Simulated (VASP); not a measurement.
# Pd3Cl (Pm-3m) in VASP: further runs

The runs below take Pd3Cl through single point, relaxation of cell and atoms, with PBE.

All numbers are computed with VASP 6.6.1; they aren't measurements. Logs are shortened: lines on timing, memory, paths and dates and some standing lists are left out, and cuts for length are marked.

## 1. The cell of the first run

It takes space group Pm-3m (No. 221, cubic). Conventional cell: a = 4.040 Å, b = 4.040 Å, c = 4.040 Å, α = 90.00°, β = 90.00°, γ = 90.00°. Pd (site symmetry 4/mmm) has 8 Pd at 2.86 Å and 4 Cl at 2.86 Å within 3.8 Å. Cl (site symmetry m-3m) has 12 Pd at 2.86 Å within 3.8 Å.

## 2. Single point, PBE

Input file INCAR:

```
SYSTEM = Pd3Cl
ALGO = Normal ; EDIFF = 1E-6
ENCUT = 520 ; GGA = PE
ISIF = 2 ; ISMEAR = 0
LASPH = .True. ; LCHARG = .False.
LREAL = .False. ; LWAVE = .False.
NBANDS = 26 ; NELM = 100
PREC = Accurate ; SIGMA = 0.1
```

Input file KPOINTS:

```
k-points
0
Gamma
  12 12 12
  0 0 0
```

Input file POSCAR:

```
Pd3Cl
1.0
    4.0404419554      0.0000000000      0.0000000000
    0.0000000000      4.0404419554      0.0000000000
    0.0000000000      0.0000000000      4.0404419554
Pd Cl
3 1
Direct
    0.0000000000      0.5000000000      0.5000000000
    0.5000000000      0.0000000000      0.5000000000
    0.5000000000      0.5000000000      0.0000000000
    0.0000000000      0.0000000000      0.0000000000
```

Potentials or basis: VASP PAW PBE potentials, release 64 (Pd, Cl).

Started as:

```
> cat potpaw_PBE.64/Pd/POTCAR potpaw_PBE.64/Cl/POTCAR > POTCAR
> mpirun -np 1 vasp_std > vasp.out
```

OUTCAR:

```text
SYSTEM = Pd3Cl
   EDIFF = 1E-6
   ENCUT = 520
   GGA = PE
   ISIF = 2
   ISMEAR = 0
   LASPH = .True.
   LREAL = .False.
   NELM = 100
   PREC = Accurate

 ion  position               nearest neighbor table
   1  0.000  0.500  0.500-   2 2.86   3 2.86   4 2.86   3 2.86   4 2.86   2 2.86   4 2.86   4 2.86
                             2 2.86   3 2.86   3 2.86   2 2.86
   2  0.500  0.000  0.500-   1 2.86   3 2.86   4 2.86   3 2.86   4 2.86   1 2.86   3 2.86   3 2.86
                             1 2.86   4 2.86   4 2.86   1 2.86
   3  0.500  0.500  0.000-   1 2.86   2 2.86   4 2.86   1 2.86   2 2.86   2 2.86   4 2.86   2 2.86
                             1 2.86   4 2.86   1 2.86   4 2.86
   4  0.000  0.000  0.000-   1 2.86   2 2.86   3 2.86   1 2.86   2 2.86   1 2.86   3 2.86   1 2.86
                             2 2.86   3 2.86   2 2.86   3 2.86

  LATTYP: Found a simple cubic cell.
 ALAT       =     4.0404419554

  Lattice vectors:

 A1 = (   4.0404419554,   0.0000000000,   0.0000000000)
 A2 = (   0.0000000000,   4.0404419554,   0.0000000000)
 A3 = (   0.0000000000,   0.0000000000,   4.0404419554)

Analysis of symmetry for initial positions (statically):
=====================================================================
 Subroutine PRICEL returns:
 Original cell was already a primitive cell.

 Routine SETGRP: Setting up the symmetry group for a
 simple cubic supercell.

 Subroutine GETGRP returns: Found 48 space group operations
 (whereof 48 operations were pure point group operations)
 out of a pool of 48 trial point group operations.

The static configuration has the point symmetry O_h .

Analysis of symmetry for dynamics (positions and initial velocities):
=====================================================================
 Subroutine PRICEL returns:
 Original cell was already a primitive cell.

 Routine SETGRP: Setting up the symmetry group for a
 simple cubic supercell.

 Subroutine GETGRP returns: Found 48 space group operations
 (whereof 48 operations were pure point group operations)
 out of a pool of 48 trial point group operations.

The dynamic configuration has the point symmetry O_h .

 Subroutine INISYM returns: Found 48 space group operations
 (whereof 48 operations are pure point group operations),
 and found     1 'primitive' translations

----------------------------------------------------------------------------------------

                                     Primitive cell

[... 94 lines left out ...]
   EDIFF  = 0.1E-05   stopping-criterion for ELM
   LREAL  =      F    real-space projection
   EDIFFG = 0.1E-04   stopping-criterion for IOM
   NSW    =      0    number of steps for IOM
   IBRION =     -1    ionic relax: 0-MD 1-quasi-New 2-CG
   NFREE  =      0    steps in history (QN), initial steepest desc. (CG)
   ISIF   =      2    stress and relaxation
   ISYM   =      2    0-nonsym 1-usesym 2-fastsym
   POTIM  = 0.5000    time-step for ionic-motion
   TEBEG  =    0.0;   TEEND  =   0.0 temperature during run
   PSTRESS=    0.0 pullay stress
   NELECT =      37.0000    total number of electrons
   NUPDOWN=      -1.0000    fix difference up-down
   EMIN   =  10.00;   EMAX   =-10.00  energy-range for DOS
   EFERMI =   0.00;   METHOD = LEGACY
   ISMEAR =     0;   SIGMA  =   0.10  broadening in eV -4-tet -1-fermi 0-gaus
   EFERMI_NEDOS =   21; number of points for ismear=-14 and -15
   IALGO  =     38    algorithm
   IMIX   =      4    mixing-type and parameters
     AMIX     =   0.40;   BMIX     =  1.00
     AMIX_MAG =   1.60;   BMIX_MAG =  1.00
  volume/ion in A,a.u.               =      16.49       111.28
  Fermi-wavevector in a.u.,A,eV,Ry     =   1.350143  2.551401 24.801883  1.822887
  Thomas-Fermi vector in A             =   2.477672
   LORBIT       =      0    0 simple, 1 ext, 2 COOP (PROOUT), +10 PAW based schemes
   GGA     = PE    functional components
   LHFCALC =     F    Hartree Fock is set to
   AEXX    =    0.0000 exact exchange contribution
   IVDW    =     0    specifies the selected vdW correction
   LEPSILON=     F    determine dielectric tensor
   LRPA    =     F    only Hartree local field effects (RPA)
 non-spin polarized calculation
 Gauss-broadening in eV      SIGMA  =   0.10
  energy-cutoff  :      520.00
  volume of cell :       65.96
 maximum number of plane-waves:      1800
   NGX = 15   NGY = 15   NGZ = 15

 number of electron      36.9999982 magnetization

 Free energy of the ion-electron system (eV)
  ---------------------------------------------------
  ext. energy  EPLUGINS =         0.00000000
  ---------------------------------------------------
  free energy    TOTEN  =       -15.85213811 eV

  energy without entropy =      -15.81835723  energy(sigma->0) =      -15.83524767

 E-fermi :   7.8603     XC(G=0): -12.0364

 val. band max:        7.8569933934   @ k =   0.5000   0.3333   0.0000
 cond. band min:       7.8604412919   @ k =   0.0833   0.0833   0.0000
 fundamental gap:      0.0034478985
 Fermi energy:         7.8603405267

 k-point     1 :       0.0000    0.0000    0.0000
  band No.  band energies     occupation
      1      -8.6478      2.00000
      2       2.7875      2.00000
      3       3.4045      2.00000
      4       3.4045      2.00000
      5       3.4045      2.00000
      6       4.1823      2.00000
[... 685 lines left out ...]
     25      16.5675      0.00000
     26      18.5087      0.00000

 [... further k-points ...]

------------------------ aborting loop because EDIFF is reached ----------------------------------------

  FORCE on cell =-STRESS in cart. coord.  units (eV):
  Direction    XX          YY          ZZ          XY          YZ          ZX
  --------------------------------------------------------------------------------------
  -------------------------------------------------------------------------------------
  Total       -0.0613123     -0.0613123     -0.0613123      0.0000000     -0.0000000      0.0000000
  in kB       -1.4892627     -1.4892627     -1.4892627      0.0000000     -0.0000000      0.0000000
  external PRESSURE =      -1.4892627 kB  Pullay stress =       0.0000000 kB

 VOLUME and BASIS-vectors are now :
 -----------------------------------------------------------------------------
  energy-cutoff  :      520.00
  volume of cell :       65.96
      direct lattice vectors                 reciprocal lattice vectors
     4.040441955  0.000000000  0.000000000     0.247497677  0.000000000  0.000000000
     0.000000000  4.040441955  0.000000000     0.000000000  0.247497677  0.000000000
     0.000000000  0.000000000  4.040441955     0.000000000  0.000000000  0.247497677

 POSITION                                       TOTAL-FORCE (eV/Angst)
 -----------------------------------------------------------------------------------
      0.00000      2.02022      2.02022         0.000000      0.000000      0.000000
      2.02022      0.00000      2.02022         0.000000      0.000000      0.000000
      2.02022      2.02022      0.00000         0.000000      0.000000      0.000000
      0.00000      0.00000      0.00000         0.000000      0.000000      0.000000
 -----------------------------------------------------------------------------------
    total drift:                                0.000000      0.000000     -0.000000

  FREE ENERGIE OF THE ION-ELECTRON SYSTEM (eV)
  ---------------------------------------------------
  free  energy   TOTEN  =       -15.8521381066 eV

  energy  without entropy=      -15.8183572258  energy(sigma->0) =      -15.83524767
```

OSZICAR:

```text
N       E                     dE             d eps       ncg     rms          rms(c)
DAV:   1     0.227277470698E+03    0.22728E+03   -0.18069E+04  4368   0.133E+03
DAV:   2    -0.734938158324E+01   -0.23463E+03   -0.22371E+03  4812   0.300E+02
DAV:   3    -0.159524264594E+02   -0.86030E+01   -0.83604E+01  4854   0.564E+01
DAV:   4    -0.160398692206E+02   -0.87443E-01   -0.87303E-01  4634   0.602E+00
DAV:   5    -0.160410243414E+02   -0.11551E-02   -0.11551E-02  4840   0.734E-01    0.158E+01
DAV:   6    -0.158762508778E+02    0.16477E+00   -0.46471E-01  4550   0.499E+00    0.886E+00
DAV:   7    -0.158646073707E+02    0.11644E-01   -0.10175E-01  5132   0.224E+00    0.313E+00
DAV:   8    -0.158526333787E+02    0.11974E-01   -0.37097E-02  4974   0.158E+00    0.813E-01
DAV:   9    -0.158522728633E+02    0.36052E-03   -0.55975E-03  4550   0.454E-01    0.354E-01
DAV:  10    -0.158521385285E+02    0.13433E-03   -0.18168E-04  4546   0.933E-02    0.280E-02
DAV:  11    -0.158521389613E+02   -0.43286E-06   -0.30357E-05  4558   0.367E-02    0.817E-03
DAV:  12    -0.158521381066E+02    0.85475E-06   -0.14317E-06  3188   0.902E-03
   1 F= -.15852138E+02 E0= -.15835248E+02  d E =-.337809E-01
```

stdout:

```text
POSCAR found type information on POSCAR PdCl
 POSCAR found :  2 types and       4 ions
 scaLAPACK will be used
 LDA part: xc-table for (Slater+PW92), standard interpolation
 POSCAR, INCAR and KPOINTS ok, starting setup
 FFT: planning ... GRIDC
 FFT: planning ... GRID_SOFT
 FFT: planning ... GRID
 WAVECAR not read
 entering main loop
```

Run time: 49 s. Hardware: 1 thread of AMD EPYC 9R45 (Zen 5), shared host; peak memory 0.22 GiB.

Results:

| Item | Value |
| --- | --- |
| Free energy | -15.8521 eV |
| Pressure | -0.1 GPa |
| Band gap on the k mesh | zero (an odd number of electrons rules out a gap without spin polarisation) |

## 3. Relaxation of cell and atoms, PBE

This run uses another cell than the first one, of 16.77 Å³/atom.

Input file INCAR:

```
PREC = Accurate
ENCUT = 600
EDIFF = 1E-6
ISMEAR = 0
SIGMA = 0.1
LREAL = F
LASPH = T
NELM = 60
ALGO = Normal
ISIF = 3
LWAVE = F
LCHARG = F
GGA = PE
IBRION = 2
NSW = 100
EDIFFG = -0.01
```

Input file KPOINTS:

```
regular mesh
0
Gamma
  12 12 12
```

Input file POSCAR:

```
Pd3Cl
1.0
    4.0633098240      0.0000000000      0.0000000000
    0.0000000000      4.0633098240      0.0000000000
    0.0000000000      0.0000000000      4.0633098240
Pd Cl
3 1
Direct
    0.0000000000      0.5000000000      0.5000000000
    0.5000000000      0.0000000000      0.5000000000
    0.5000000000      0.5000000000      0.0000000000
    0.0000000000      0.0000000000      0.0000000000
```

Potentials or basis: VASP PAW PBE potentials, release 64 (Pd, Cl).

Started as:

```
> cat potpaw_PBE.64/Pd/POTCAR potpaw_PBE.64/Cl/POTCAR > POTCAR
> mpirun -np 1 vasp_std > vasp.out
```

Run time: 1.9 min. Hardware: 1 thread of AMD EPYC 9R45 (Zen 5), shared host; peak memory 0.25 GiB.

Results (log left out):

```
Free energy                           : -15.8529 eV
Relaxed volume                        : 16.47 Å³/atom
Relaxed cell                          : a = 4.039 Å, b = 4.039 Å, c = 4.039 Å, α = 90.00°, β = 90.00°, γ = 90.00°
Space group after relaxing (to 0.1 Å) : Pm-3m (No. 221)
Energy gained by relaxing             : 1.7 meV/atom
Ionic steps                           : 3
Pressure after relaxing               : 0.0 GPa
Band gap on the k mesh                : zero (an odd number of electrons rules out a gap without spin polarisation)
```

The path:
| step | energy change (eV) | largest force (eV/Å) | pressure (GPa) | volume (Å³) |
| --- | --- | --- | --- | --- |
| 1 | 0.0000 | 0.0000 | -1.80 | 67.09 |
| 2 | -0.0052 | 0.0000 | 0.97 | 65.27 |
| 3 | -0.0070 | 0.0000 | 0.00 | 65.87 |

Final structure:
```yaml
crystal:
  lattice:
    - [4.03854, 0.00000, 0.00000]
    - [0.00000, 4.03854, 0.00000]
    - [0.00000, 0.00000, 4.03854]
  atoms:
    - { symbol: Pd, position: [0.00000, 0.50000, 0.50000] }
    - { symbol: Pd, position: [0.50000, 0.00000, 0.50000] }
    - { symbol: Pd, position: [0.50000, 0.50000, 0.00000] }
    - { symbol: Cl, position: [0.00000, 0.00000, 0.00000] }
```

Levels at points of the mesh, in eV from the Fermi level:
| k point | band 16 | band 17 | band 18 | band 19 | band 20 | band 21 | band 22 |
| --- | --- | --- | --- | --- | --- | --- | --- |
| (0.00, 0.00, 0.00) | -0.56 | 0.11 | 0.34 | 0.34 | 0.34 | 6.29 | 6.29 |
| (0.50, 0.00, 0.00) | -0.46 | -0.24 | -0.24 | -0.06 | 0.34 | 2.13 | 6.13 |
| (0.50, 0.50, 0.00) | -0.80 | -0.55 | -0.12 | -0.12 | 0.17 | 3.29 | 4.91 |
| (0.50, 0.50, 0.50) | -0.93 | 0.10 | 0.10 | 0.10 | 1.08 | 4.91 | 4.91 |
